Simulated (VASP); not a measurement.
# In (I4/mmm) in VASP: further runs

In is run at these levels: PBE; tasks: single point, relaxation of volume and atoms at fixed shape.

Program: VASP 6.6.1. These are calculated values, not measurements. Logs are shortened: lines on timing, memory, paths and dates and some standing lists are left out, and cuts for length are marked.

### Step 1. The cell of the first run

The structure is tetragonal, space group I4/mmm (No. 139). Conventional cell: a = 3.303 Å, b = 3.303 Å, c = 5.026 Å, α = 90.00°, β = 90.00°, γ = 90.00°. Within 4.3 Å of In (site symmetry 4/mmm) lie 12 In at 3.30 to 3.43 Å.

### Step 2. Single point, PBE

INCAR reads:

```
ALGO = Normal
EDIFF = 1E-6
ENCUT = 500
GGA = PE
GGA_COMPAT = False
ISIF = 2
ISMEAR = 1
LASPH = True
LCHARG = False
LREAL = False
LWAVE = False
NBANDS = 12
NELM = 120
PREC = Accurate
SIGMA = 0.1
```

KPOINTS reads:

```
k-points
0
Gamma
  10 10 10
```

POSCAR reads:

```
In
1.0
   -1.6513894509      1.6513894509      2.5131451732
    1.6513894509     -1.6513894509      2.5131451732
    1.6513894509      1.6513894509     -2.5131451732
In
1
Direct
    0.0000000000      0.0000000000      0.0000000000
```

Potentials or basis: VASP PAW PBE potentials, release 64 (In_d).

Command:

```bash
> cat potpaw_PBE.64/In_d/POTCAR > POTCAR
> mpirun -np 1 vasp_std > vasp.out
```

OUTCAR:

```text
EDIFF = 1E-6
   ENCUT = 500
   GGA = PE
   ISIF = 2
   ISMEAR = 1
   LASPH = True
   LREAL = False
   NELM = 120
   PREC = Accurate

 ion  position               nearest neighbor table
   1  0.000  0.000  0.000-

  LATTYP: Found a body centered tetragonal cell.
 ALAT       =     3.3027789018
 C/A-ratio  =     1.5218367611

  Lattice vectors:

 A1 = (  -1.6513894509,   1.6513894509,   2.5131451732)
 A2 = (   1.6513894509,  -1.6513894509,   2.5131451732)
 A3 = (   1.6513894509,   1.6513894509,  -2.5131451732)

Analysis of symmetry for initial positions (statically):
=====================================================================
 Subroutine PRICEL returns:
 Original cell was already a primitive cell.

 Routine SETGRP: Setting up the symmetry group for a
 body centered tetragonal supercell.

 Subroutine GETGRP returns: Found 16 space group operations
 (whereof 16 operations were pure point group operations)
 out of a pool of 16 trial point group operations.

The static configuration has the point symmetry D_4h.

Analysis of symmetry for dynamics (positions and initial velocities):
=====================================================================
 Subroutine PRICEL returns:
 Original cell was already a primitive cell.

 Routine SETGRP: Setting up the symmetry group for a
 body centered tetragonal supercell.

 Subroutine GETGRP returns: Found 16 space group operations
 (whereof 16 operations were pure point group operations)
 out of a pool of 16 trial point group operations.

The dynamic configuration has the point symmetry D_4h.

 Subroutine INISYM returns: Found 16 space group operations
 (whereof 16 operations are pure point group operations),
 and found     1 'primitive' translations

----------------------------------------------------------------------------------------

                                     Primitive cell

  volume of cell :      27.4143

  direct lattice vectors                    reciprocal lattice vectors
    -1.651389451  1.651389451  2.513145173     0.000000000  0.302775339  0.198953887
     1.651389451 -1.651389451  2.513145173     0.302775339  0.000000000  0.198953887
     1.651389451  1.651389451 -2.513145173     0.302775339  0.302775339  0.000000000

  length of vectors
     3.430753984  3.430753984  3.430753984     0.362292085  0.362292085  0.428188990

  position of ions in fractional coordinates (direct lattice)
     0.000000000  0.000000000  0.000000000

  ion indices of the primitive-cell ions
   primitive index   ion index
                 1           1

----------------------------------------------------------------------------------------

 KPOINTS: k-points

Automatic generation of k-mesh.
 Grid dimensions read from file:
 generate k-points for:   10   10   10

 Generating k-lattice:

  Cartesian coordinates                     Fractional coordinates (reciprocal lattice)
     0.000000000  0.030277534  0.019895389     0.100000000  0.000000000  0.000000000
     0.030277534  0.000000000  0.019895389     0.000000000  0.100000000  0.000000000
     0.030277534  0.030277534  0.000000000     0.000000000  0.000000000  0.100000000

  Length of vectors
     0.036229208  0.036229208  0.042818899

  Shift w.r.t. Gamma in fractional coordinates (k-lattice)
     0.000000000  0.000000000  0.000000000

 Subroutine IBZKPT returns following result:
 ===========================================

 Found    102 irreducible k-points:

 Following reciprocal coordinates:
            Coordinates               Weight
  0.000000  0.000000  0.000000      1.000000
  0.100000 -0.000000  0.000000      8.000000
  0.200000 -0.000000  0.000000      8.000000
  0.300000  0.000000 -0.000000      8.000000
  0.400000  0.000000 -0.000000      8.000000
  0.500000  0.000000 -0.000000      4.000000
[... 16 lines left out ...]
  0.300000  0.300000 -0.000000      8.000000
  0.400000  0.300000 -0.000000     16.000000
 [... further k-points ...]
   k-points           NKPTS =    102   k-points in BZ     NKDIM =    102   number of bands    NBANDS=     12
   number of dos      NEDOS =    301   number of ions     NIONS =      1
   total plane-waves  NPLWV =  21952
   dimension x,y,z NGX =    28 NGY =   28 NGZ =   28
   dimension x,y,z NGXF=    56 NGYF=   56 NGZF=   56
   ions per type =               1
   NGX,Y,Z   is equivalent  to a cutoff of  13.57, 13.57, 13.57 a.u.
   NGXF,Y,Z  is equivalent  to a cutoff of  27.14, 27.14, 27.14 a.u.
 SYSTEM =  unknown system
   PREC   = accura    normal or accurate (medium, high low for compatibility)
   ISTART =      0    job   : 0-new  1-cont  2-samecut
   ICHARG =      2    charge: 1-file 2-atom 10-const
   ISPIN  =      1    spin polarized calculation?
   LNONCOLLINEAR =      F non collinear calculations
   LSORBIT =      F    spin-orbit coupling
   LASPH  =      T    aspherical Exc in radial PAW
   ENCUT  =  500.0 eV  36.75 Ry    6.06 a.u.   6.26  6.26  6.26*2*pi/ulx,y,z
   NELM   =    120;   NELMIN=  2; NELMDL= -5     # of ELM steps
   EDIFF  = 0.1E-05   stopping-criterion for ELM
   LREAL  =      F    real-space projection
   EDIFFG = 0.1E-04   stopping-criterion for IOM
   NSW    =      0    number of steps for IOM
   IBRION =     -1    ionic relax: 0-MD 1-quasi-New 2-CG
   NFREE  =      0    steps in history (QN), initial steepest desc. (CG)
   ISIF   =      2    stress and relaxation
   ISYM   =      2    0-nonsym 1-usesym 2-fastsym
   POTIM  = 0.5000    time-step for ionic-motion
   TEBEG  =    0.0;   TEEND  =   0.0 temperature during run
   PSTRESS=    0.0 pullay stress
   NELECT =      13.0000    total number of electrons
   NUPDOWN=      -1.0000    fix difference up-down
   EMIN   =  10.00;   EMAX   =-10.00  energy-range for DOS
   EFERMI =   0.00;   METHOD = LEGACY
   ISMEAR =     1;   SIGMA  =   0.10  broadening in eV -4-tet -1-fermi 0-gaus
   EFERMI_NEDOS =   21; number of points for ismear=-14 and -15
   IALGO  =     38    algorithm
   IMIX   =      4    mixing-type and parameters
     AMIX     =   0.40;   BMIX     =  1.00
     AMIX_MAG =   1.60;   BMIX_MAG =  1.00
  volume/ion in A,a.u.               =      27.41       185.00
  Fermi-wavevector in a.u.,A,eV,Ry     =   1.276626  2.412474 22.174428  1.629774
  Thomas-Fermi vector in A             =   2.409272
   LORBIT       =      0    0 simple, 1 ext, 2 COOP (PROOUT), +10 PAW based schemes
   GGA     = PE    functional components
   LHFCALC =     F    Hartree Fock is set to
   AEXX    =    0.0000 exact exchange contribution
   IVDW    =     0    specifies the selected vdW correction
   LEPSILON=     F    determine dielectric tensor
   LRPA    =     F    only Hartree local field effects (RPA)
 non-spin polarized calculation
 Methfessel and Paxton  Order N= 1 SIGMA  =   0.10
  energy-cutoff  :      500.00
  volume of cell :       27.41
 maximum number of plane-waves:       717
 NGX is ok and might be reduce to    28
   NGX = 13   NGY = 13   NGZ = 13

 number of electron      12.9999996 magnetization

 Free energy of the ion-electron system (eV)
  ---------------------------------------------------
  ext. energy  EPLUGINS =         0.00000000
  ---------------------------------------------------
  free energy    TOTEN  =        -2.56455912 eV

  energy without entropy =       -2.56413645  energy(sigma->0) =       -2.56441823

 E-fermi :   6.9725     XC(G=0): -10.0329

 val. band max:        6.9637553685   @ k =  -0.1000  -0.4000   0.1000
 cond. band min:       7.0130877607   @ k =   0.5000   0.3000   0.0000
 fundamental gap:      0.0493323922
 Fermi energy:         6.9725238773

 k-point     1 :       0.0000    0.0000    0.0000
  band No.  band energies     occupation
      1      -7.6471      2.00000
      2      -7.5598      2.00000
      3      -7.5598      2.00000
      4      -7.4915      2.00000
      5      -7.3917      2.00000
      6      -2.2248      2.00000
      7      17.1290      0.00000
      8      17.1290      0.00000
      9      17.2721      0.00000
     10      18.4784      0.00000
     11      20.5595      0.00000
     12      20.7080      0.00000

 k-point     2 :       0.1000   -0.0000    0.0000
  band No.  band energies     occupation
      1      -7.6338      2.00000
      2      -7.5608      2.00000
      3      -7.5464      2.00000
      4      -7.4875      2.00000
      5      -7.3967      2.00000
      6      -2.0131      2.00000
      7      14.9487      0.00000
      8      16.7388      0.00000
      9      16.8873      0.00000
     10      18.2021      0.00000
     11      20.8947      0.00000
     12      21.2520      0.00000

 k-point     3 :       0.2000   -0.0000    0.0000
  band No.  band energies     occupation
      1      -7.6167      2.00000
      2      -7.5722      2.00000
      3      -7.5215      2.00000
      4      -7.4530      2.00000
      5      -7.3993      2.00000
      6      -1.3712      2.00000
      7      11.6325      0.00000
      8      15.8355      0.00000
      9      16.4426      0.00000
     10      18.0976      0.00000
     11      19.7263      0.00000
     12      22.1779      0.00000

 k-point     4 :       0.3000    0.0000   -0.0000
  band No.  band energies     occupation
      1      -7.6195      2.00000
      2      -7.5959      2.00000
      3      -7.5196      2.00000
      4      -7.3806      2.00000
      5      -7.3729      2.00000
      6      -0.2889      2.00000
      7       8.5118     -0.00000
      8      15.0158      0.00000
      9      16.0791      0.00000
     10      18.0320      0.00000
     11      18.8104      0.00000
     12      21.0837      0.00000

 k-point     5 :       0.4000    0.0000   -0.0000
  band No.  band energies     occupation
      1      -7.6345      2.00000
      2      -7.6140      2.00000
      3      -7.5343      2.00000
      4      -7.3346      2.00000
      5      -7.3126      2.00000
      6       1.2214      2.00000
      7       5.7506      2.00000
      8      14.4607      0.00000
      9      15.8698      0.00000
     10      17.9974      0.00000
     11      18.2710      0.00000
     12      20.2037      0.00000
[... 228 lines left out ...]
      1      -7.6520      2.00000
      2      -7.5380      2.00000
      3      -7.4682      2.00000
      4      -7.4432      2.00000
      5      -7.3682      2.00000
      6      -0.2168      2.00000
      7      10.9362      0.00000
      8      12.9304      0.00000
      9      13.8438      0.00000
     10      15.9316      0.00000
     11      17.0954      0.00000
     12      22.8116      0.00000

 k-point    22 :      -0.2000    0.2000    0.0000
  band No.  band energies     occupation
      1      -7.6314      2.00000
      2      -7.5077      2.00000
      3      -7.5024      2.00000
      4      -7.4764      2.00000
      5      -7.4103      2.00000
      6      -1.0348      2.00000
      7      13.5552      0.00000
      8      13.8234      0.00000
      9      14.3176      0.00000
     10      15.9479      0.00000
     11      17.6182      0.00000
     12      23.3273      0.00000

 k-point    23 :       0.3000    0.3000   -0.0000
  band No.  band energies     occupation
      1      -7.6258      2.00000
      2      -7.4842      2.00000
      3      -7.4586      2.00000
      4      -7.4323      2.00000
      5      -7.3726      2.00000
      6       2.7488      2.00000
      7       7.7246     -0.00000
      8       7.7305     -0.00000
      9      12.8708      0.00000
     10      15.7227      0.00000
     11      22.4444      0.00000
     12      23.2459      0.00000

 k-point    24 :       0.4000    0.3000   -0.0000
  band No.  band energies     occupation
      1      -7.6633      2.00000
      2      -7.5405      2.00000
      3      -7.4208      2.00000
      4      -7.4125      2.00000
      5      -7.3101      2.00000
      6       4.2036      2.00000
      7       5.7198      2.00000
      8       8.3498     -0.00000
      9      12.0240      0.00000
     10      14.9898      0.00000
     11      21.4025      0.00000
     12      22.9950      0.00000

 [... further k-points ...]

------------------------ aborting loop because EDIFF is reached ----------------------------------------

  FORCE on cell =-STRESS in cart. coord.  units (eV):
  Direction    XX          YY          ZZ          XY          YZ          ZX
  --------------------------------------------------------------------------------------
  -------------------------------------------------------------------------------------
  Total        0.1565886      0.1565886     -0.3240301      0.0000000     -0.0000000      0.0000000
  in kB        9.1515369      9.1515369    -18.9373584      0.0000000     -0.0000000      0.0000000
  external PRESSURE =      -0.2114282 kB  Pullay stress =       0.0000000 kB

 VOLUME and BASIS-vectors are now :
 -----------------------------------------------------------------------------
  energy-cutoff  :      500.00
  volume of cell :       27.41
      direct lattice vectors                 reciprocal lattice vectors
    -1.651389451  1.651389451  2.513145173     0.000000000  0.302775339  0.198953887
     1.651389451 -1.651389451  2.513145173     0.302775339  0.000000000  0.198953887
     1.651389451  1.651389451 -2.513145173     0.302775339  0.302775339  0.000000000

 POSITION                                       TOTAL-FORCE (eV/Angst)
 -----------------------------------------------------------------------------------
      0.00000      0.00000      0.00000         0.000000      0.000000      0.000000
 -----------------------------------------------------------------------------------
    total drift:                               -0.000000     -0.000000     -0.000000

  FREE ENERGIE OF THE ION-ELECTRON SYSTEM (eV)
  ---------------------------------------------------
  free  energy   TOTEN  =        -2.5645591197 eV

  energy  without entropy=       -2.5641364481  energy(sigma->0) =       -2.56441823
```

It took 13 s on 1 thread of Intel Xeon 6975P-C (Granite Rapids), shared host; peak memory 0.17 GiB.

Results:

```
Free energy : -2.5646 eV
Pressure    : 0.0 GPa
```

Caveat: spin-orbit coupling is left out, which moves the levels of the heavy elements.

### Step 3. Relaxation of volume and atoms at fixed shape, PBE

This run uses another cell than the first one, of 26.14 Å³/atom, 0.954 times its volume.

INCAR reads:

```
SYSTEM = In
ALGO = Normal ; EDIFF = 1E-7
EDIFFG = -0.02 ; ENCUT = 500
GGA = PE ; GGA_COMPAT = .False.
IBRION = 2 ; ISIF = 8
ISMEAR = 1 ; LASPH = .True.
LCHARG = .False. ; LREAL = .False.
LWAVE = .False. ; NELM = 120
NELMIN = 4 ; NSW = 80
PREC = Accurate ; SIGMA = 0.1
```

KPOINTS reads:

```
k-points
0
Gamma
  10 10 10
  0 0 0
```

POSCAR reads:

```
In
1.0
   -1.6254700000      1.6254700000      2.4737000000
    1.6254700000     -1.6254700000      2.4737000000
    1.6254700000      1.6254700000     -2.4737000000
In
1
Direct
    0.0000000000      0.0000000000      0.0000000000
```

Potentials or basis: VASP PAW PBE potentials, release 64 (In_d).

Command:

```bash
> cat potpaw_PBE.64/In_d/POTCAR > POTCAR
> mpirun -np 1 vasp_std > vasp.out
```

Wall time 20 s (1 thread of Intel Xeon 6975P-C (Granite Rapids), shared host); peak memory 0.17 GiB.

The run converged. Its results:

```yaml
Free_energy: -2.5641 eV
Relaxed_volume: 27.38 Å³/atom
Relaxed_cell: a = 3.429 Å, b = 3.429 Å, c = 3.429 Å, α = 122.45°, β = 122.45°, γ = 85.80°
Space_group_after_relaxing_to_0.05_Å: I4/mmm (No. 139)
Energy_gained_by_relaxing: 7.5 meV/atom
Ionic_steps: 2
Pressure_after_relaxing: 0.0 GPa
```

Stress tensor (GPa, compression positive):
```
 0.99  0.00  0.00
 0.00  0.99  0.00
 0.00  0.00 -1.83
```

The path:
```
step  energy change (eV)  largest force (eV/Å)  pressure (GPa)  volume (Å³)
   1              0.0000                0.0000            1.97        26.14
   2             -0.0075                0.0000            0.05        27.38
```

Final structure:
```xyz
1
Lattice="-1.6506 1.6506 2.5120 1.6506 -1.6506 2.5120 1.6506 1.6506 -2.5120" Properties=species:S:1:pos:R:3 pbc="T T T"
In    0.0000    0.0000    0.0000
```

Levels at points of the mesh, in eV from the Fermi level:
| k point | band 4 | band 5 | band 6 | band 7 | band 8 | band 9 |
| --- | --- | --- | --- | --- | --- | --- |
| (0.00, 0.00, 0.00) | -14.47 | -14.37 | -9.21 | 10.17 | 10.17 | 10.31 |
| (0.50, 0.00, 0.00) | -14.29 | -14.26 | -4.25 | -3.15 | 7.30 | 8.84 |
| (0.50, 0.50, 0.00) | -14.28 | -14.19 | -1.79 | -1.73 | 3.47 | 3.90 |
| (0.50, 0.50, 0.50) | -14.25 | -14.25 | -2.95 | -2.48 | 4.64 | 4.64 |

Caveat: spin-orbit coupling is left out, which moves the levels of the heavy elements.
